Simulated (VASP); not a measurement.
TaH:

```
Ta H
1.0
     3.34753    0.00000    0.00000
     0.00000    3.34753    0.00000
     0.00000    0.00000    4.22990
Ta H
2 2
Direct
  0.00000 0.50000 0.23510
  0.50000 0.00000 0.76490
  0.00000 0.00000 0.00000
  0.50000 0.50000 0.00000
```

| Property | Result |
| --- | --- |
| Program | VASP 6.6.1 |
| Task | relaxation of cell and atoms |
| Functional | PBE |
| Potentials or basis | VASP PAW PBE potentials, release 64 (Ta_pv, H) |
| Cutoff | 500 eV |
| k mesh | 6 × 6 × 4 |
| Occupations | gaussian, width 0.1 eV |
| Spin | no spin polarisation |

At the start: pressure -13.6 GPa; volume 11.85 Å³/atom.

**Question.** Where does the relaxation end?

**Answer.** Over 19 steps the energy falls by 211.0 meV/atom and the volume is 10.40 Å³/atom (-12.2 %); space group P4/nmm (No. 129, to 0.1 Å) before and after.

The path:
```tsv
step	energy change (eV)	largest force (eV/Å)	pressure (GPa)	volume (Å³)
1	0.0000	2.4458	-13.59	47.40
2	-0.7151	0.9904	8.25	40.81
3	-0.7153	1.0280	7.88	40.88
4	-0.7513	1.0079	-1.19	42.52
5	-0.7894	0.2491	2.33	41.79
6	-0.7953	0.0429	-1.78	42.59
7	-0.7965	0.0382	-0.61	42.35
8	-0.7993	0.0032	-0.33	42.26
9	-0.8082	0.1232	0.47	41.96
10	-0.8246	0.5035	2.30	41.34
11	-0.8251	0.5085	2.30	41.34
12	-0.8267	0.5223	2.33	41.31
13	-0.8289	0.5426	2.39	41.27
14	-0.8300	0.5417	2.53	41.17
15	-0.8326	0.4968	2.20	41.23
16	-0.8386	0.3618	1.20	41.40
17	-0.8432	0.0976	-0.70	41.74
18	-0.8436	0.0763	-0.52	41.70
19	-0.8441	0.0184	-0.04	41.61
```

Final structure:
```
CELL_PARAMETERS angstrom
3.38182 0.00000 0.00000
0.00000 3.38182 0.00000
0.00000 0.00000 3.63804
ATOMIC_POSITIONS crystal
Ta 0.00000 0.50000 0.26530
Ta 0.50000 0.00000 0.73470
H 0.00000 0.00000 0.00000
H 0.50000 0.50000 0.00000
```

Caveat: the k points lie up to 0.43 Å⁻¹ apart in the final cell, too coarse for converged energies and pressures of a metal.

Cost: the PBE cell relaxation behind this (4 atoms in its input) took 3.1 min of wall time on one MPI rank of Intel Xeon 8481C. Launch command: `mpirun -np 1 vasp_std > vasp.out`. The host was shared, so the time is rough.
